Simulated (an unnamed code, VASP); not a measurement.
# One calculation of SiO2, two programs

```
CELL_PARAMETERS angstrom
5.07273 0.00000 0.00000
-2.53636 4.39311 0.00000
0.00000 0.00000 5.55395
ATOMIC_POSITIONS crystal
Si 0.00000 0.48330 0.33333
Si 0.51670 0.51670 0.00000
Si 0.48330 0.00000 0.66667
O 0.17336 0.75704 0.52814
O 0.58368 0.82664 0.86147
O 0.24296 0.41632 0.19480
O 0.41632 0.24296 0.80520
O 0.82664 0.58368 0.13853
O 0.75704 0.17336 0.47186
```

Alike in both runs: task single point; functional RPBE; k mesh 6 × 6 × 4; no spin polarisation.

|  | VASP | unnamed code |
| --- | --- | --- |
| version | VASP 6.6.1 | unnamed code |
| potentials or method | VASP PAW PBE potentials, release 64 (Si, O) | scalar-relativistic, plane waves, PAW |
| plane-wave cutoff (eV) | 600 | 420 |
| occupations | methfessel-paxton of order 1, width 0.02 eV | methfessel-paxton of order 1, width 0.15 eV |
| valence electrons in the cell | 48 | 48 |

The unnamed code gave:

| Item | Value |
| --- | --- |
| gap on the k mesh at the Fermi level (eV) | 5.82 |
| pressure (GPa) | 2.2 |
| rms of the force components (eV/Å) | 0.052 |

**Question.** What did VASP give for the same quantities?

**Answer.** gap on the k mesh at the Fermi level (eV): 5.82; pressure (GPa): 1.6; rms of the force components (eV/Å): 0.034.

VASP's potentials were made for PBE, not for RPBE. Atom by atom the forces differ by 0.018 eV/Å (rms over components).

Cost of the runs:

- unnamed code: 4.5 s of wall time on 2 threads of an Arm Neoverse V2, started by `dft run input.yaml --threads 2 --pin off --max-ram 5120MiB --backend cpu --events-out ev --progress --plain --runs-dir out`.

Each run was timed once on a host shared with other jobs, which can slow it. A time includes anything else that the run computed. The unnamed code was a development build.
